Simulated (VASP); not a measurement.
A run of VASP 6.6.1 is set up as follows.

Contents of POSCAR:

```
InSb
1.0
    0.0262273247      3.2718587569      3.2456314322
    3.2718587569      0.0262273247      3.2456314322
    3.2980860816      3.2980860816      0.0000000000
In Sb
1 1
Direct
    0.0013568278      0.0013568278     -0.0013568278
    0.2486431722      0.2486431722      0.2513568278
```

INCAR.step1

```
SYSTEM = InSb
PREC = Accurate ; ENCUT = 550
ISMEAR = 0 ; SIGMA = 0.1
LREAL = .FALSE. ; LASPH = .TRUE.
NELM = 120 ; NBANDS = 16
GGA = PE ; ALGO = Normal
EDIFF = 1E-5 ; LWAVE = .TRUE.
LCHARG = .FALSE. ; GGA_COMPAT = .FALSE.
```

INCAR.step2

```
SYSTEM = InSb
PREC = Accurate ; ENCUT = 550
EDIFF = 1E-6 ; ISMEAR = 0
SIGMA = 0.1 ; LREAL = .FALSE.
LASPH = .TRUE. ; NELM = 120
ALGO = Normal ; ISIF = 2
LWAVE = .FALSE. ; LCHARG = .TRUE.
METAGGA = R2SCAN ; LMIXTAU = .TRUE.
LELF = .TRUE. ; LVHAR = .TRUE.
NBANDS = 16 ; ISTART = 1
GGA_COMPAT = .FALSE.
```

File KPOINTS:

```
regular mesh
0
G
  10 10 10
  0 0 0
```

Potentials or basis: VASP PAW PBE potentials, release 64 (In_d, Sb).

Command:

```sh
$ cat potpaw_PBE.64/In_d/POTCAR potpaw_PBE.64/Sb/POTCAR > POTCAR
$ cp INCAR.step1 INCAR
$ mpirun -np 1 vasp_std > vasp.out
$ cp INCAR.step2 INCAR
$ mpirun -np 1 vasp_std > vasp.out
```

Problem. Predict the band gap on the k mesh.

Solution. 0.07 eV.

Problem. What does it give for the pressure?

Solution. 0.6 GPa.

Stress tensor (GPa, compression positive):
```
 0.53 -0.47  0.00
-0.47  0.53  0.00
 0.00  0.00  0.76
```

Caveat: the cell differs from its parent crystal (strained cell); semilocal functionals underestimate gaps, and a narrow one can read as zero; the PAW data sets were made with another functional, which shifts forces and pressure a little; spin-orbit coupling is left out, which moves the levels of the heavy elements.

Cost: the r2SCAN single point behind this (2 atoms in its input) took 16 min of wall time on one MPI rank of virtual AMD Turin. The host was shared with other jobs, which can slow a run.
